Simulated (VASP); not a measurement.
Write the native input for VASP 6.6.1 that does the following.

- Task: single point
- Functional: PBE
- Potentials or basis: VASP PAW PBE potentials, release 64 (Al, Co)
- Cutoff: 520 eV
- k mesh: 2 × 2 × 2
- Occupations: methfessel-paxton, width 0.1 eV
- Spin: no spin polarisation
- Dipole correction: no
- Further INCAR settings: LREAL = Auto; ALGO = Normal; EDIFF = 1e-07; NBANDS = 118

The structure of AlCo lies in POSCAR:

```
AlCo
1.0
    0.0000000000      5.7030923043      5.7030923043
    5.7030923043      0.0000000000      5.7030923043
    5.7030923043      5.7030923043      0.0000000000
Al Co
16 16
Direct
    0.0000000000      0.0000000000      0.0000000000
    0.2500000000      0.2500000000      0.2500000000
    0.0000000000      0.0000000000      0.5000000000
    0.2500000000      0.2500000000      0.7500000000
    0.0000000000      0.5000000000      0.0000000000
    0.2500000000      0.7500000000      0.2500000000
    0.0000000000      0.5000000000      0.5000000000
    0.2500000000      0.7500000000      0.7500000000
    0.5000000000      0.0000000000      0.0000000000
    0.7500000000      0.2500000000      0.2500000000
    0.5000000000      0.0000000000      0.5000000000
    0.7500000000      0.2500000000      0.7500000000
    0.5000000000      0.5000000000      0.0000000000
    0.7500000000      0.7500000000      0.2500000000
    0.5000000000      0.5000000000      0.5000000000
    0.7500000000      0.7500000000      0.7500000000
    0.1250000000      0.1250000000      0.1250000000
    0.3750000000      0.3750000000      0.3750000000
    0.1250000000      0.1250000000      0.6250000000
    0.3750000000      0.3750000000      0.8750000000
    0.1250000000      0.6250000000      0.1250000000
    0.3750000000      0.8750000000      0.3750000000
    0.1250000000      0.6250000000      0.6250000000
    0.3750000000      0.8750000000      0.8750000000
    0.6250000000      0.1250000000      0.1250000000
    0.8750000000      0.3750000000      0.3750000000
    0.6250000000      0.1250000000      0.6250000000
    0.8750000000      0.3750000000      0.8750000000
    0.6250000000      0.6250000000      0.1250000000
    0.8750000000      0.8750000000      0.3750000000
    0.6250000000      0.6250000000      0.6250000000
    0.8750000000      0.8750000000      0.8750000000
```

One way to write it, as run:

INCAR

```
SYSTEM = AlCo
  PREC = Accurate
  ENCUT = 520
  EDIFF = 1E-7
  ISMEAR = 1
  SIGMA = 0.1
  LREAL = Auto
  LASPH = .TRUE.
  NELM = 100
  ALGO = Normal
  ISIF = 2
  LWAVE = .FALSE.
  LCHARG = .FALSE.
  GGA = PE
  NBANDS = 118
```

KPOINTS

```
Automatic mesh
0
G
  2 2 2
  0 0 0
```

Potentials or basis: VASP PAW PBE potentials, release 64 (Al, Co).

Run with:

```bash
$ cat potpaw_PBE.64/Al/POTCAR potpaw_PBE.64/Co/POTCAR > POTCAR
$ mpirun -np 1 vasp_std > vasp.out
```

It gave:

The pressure is 0.4 GPa and the band gap on the k mesh is zero (bands 96 and 97 overlap by 0.31 eV).

Caveat: the k points lie up to 0.48 Å⁻¹ apart; the run has no spin polarisation.

It took 2.7 min on 1 thread of Intel(R) Xeon(R) 6975P-C (Granite Rapids) (shared host), peak memory 0.52 GiB.
